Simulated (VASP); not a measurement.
SrRu: single point with PBE

SrRu:

```xyz
2
Lattice="2.8611 0.0000 0.0000 0.0000 3.4320 0.0000 0.0000 0.0000 4.7993" Properties=species:S:1:pos:R:3 pbc="T T T"
Sr    0.0000    1.7160    2.3997
Ru    0.0000    0.0000    0.0000
```

The cell was generated, and may not be a known phase.

* Program: VASP 6.6.1
* Task: single point
* Functional: PBE
* Potentials or basis: VASP PAW PBE potentials, release 64 (Sr_sv, Ru_pv)
* Cutoff: 500 eV
* k mesh: 6 × 6 × 4
* Occupations: gaussian, width 0.1 eV
* Spin: no spin polarisation
* Dipole correction: no
* Further INCAR settings: ALGO = Normal; EDIFF = 1e-06; NBANDS = 19

```json
{"Pressure": "0.3 GPa", "Band gap on the k mesh": "zero (bands 12 and 13 overlap by 1.51 eV)"}
```

Stress tensor (GPa, compression positive):
```
0.27 0.00 0.00
0.00 0.20 0.00
0.00 0.00 0.34
```

Levels at points of the mesh, in eV from the Fermi level:
| k point | band 8 | band 9 | band 10 | band 11 | band 12 | band 13 | band 14 | band 15 | band 16 | band 17 |
| --- | --- | --- | --- | --- | --- | --- | --- | --- | --- | --- |
| (0.00, 0.00, 0.00) | -4.40 | -2.60 | -2.34 | -1.13 | 0.40 | 0.66 | 1.17 | 3.05 | 3.53 | 7.61 |
| (0.50, 0.00, 0.00) | -2.56 | -1.89 | -1.42 | -1.18 | -0.66 | 1.04 | 3.14 | 3.80 | 3.83 | 4.85 |
| (0.00, 0.50, 0.00) | -2.61 | -0.91 | -0.84 | -0.69 | 0.28 | 0.54 | 0.80 | 1.62 | 1.73 | 7.13 |
| (0.50, 0.50, 0.00) | -2.38 | -1.73 | -1.01 | -0.37 | -0.17 | 1.19 | 1.96 | 2.85 | 3.30 | 6.73 |
| (0.00, 0.00, 0.50) | -3.15 | -2.05 | -1.76 | -0.58 | -0.37 | 0.50 | 0.68 | 1.29 | 3.13 | 4.54 |
| (0.50, 0.00, 0.50) | -2.06 | -1.28 | -1.09 | -0.78 | -0.04 | 0.12 | 1.75 | 3.54 | 5.14 | 5.60 |
| (0.00, 0.50, 0.50) | -2.77 | -2.02 | -1.99 | 0.20 | 0.44 | 1.23 | 1.36 | 1.39 | 2.29 | 6.99 |
| (0.50, 0.50, 0.50) | -2.87 | -2.82 | -1.27 | -1.16 | 1.03 | 1.52 | 3.16 | 4.02 | 5.00 | 5.87 |

It took 27 s on 1 thread of Intel(R) Xeon(R) Processor (Emerald Rapids), with other jobs on the host, peak memory 0.19 GiB.

Caveat: the k points lie up to 0.37 Å⁻¹ apart, too coarse for converged energies and pressures of a metal.
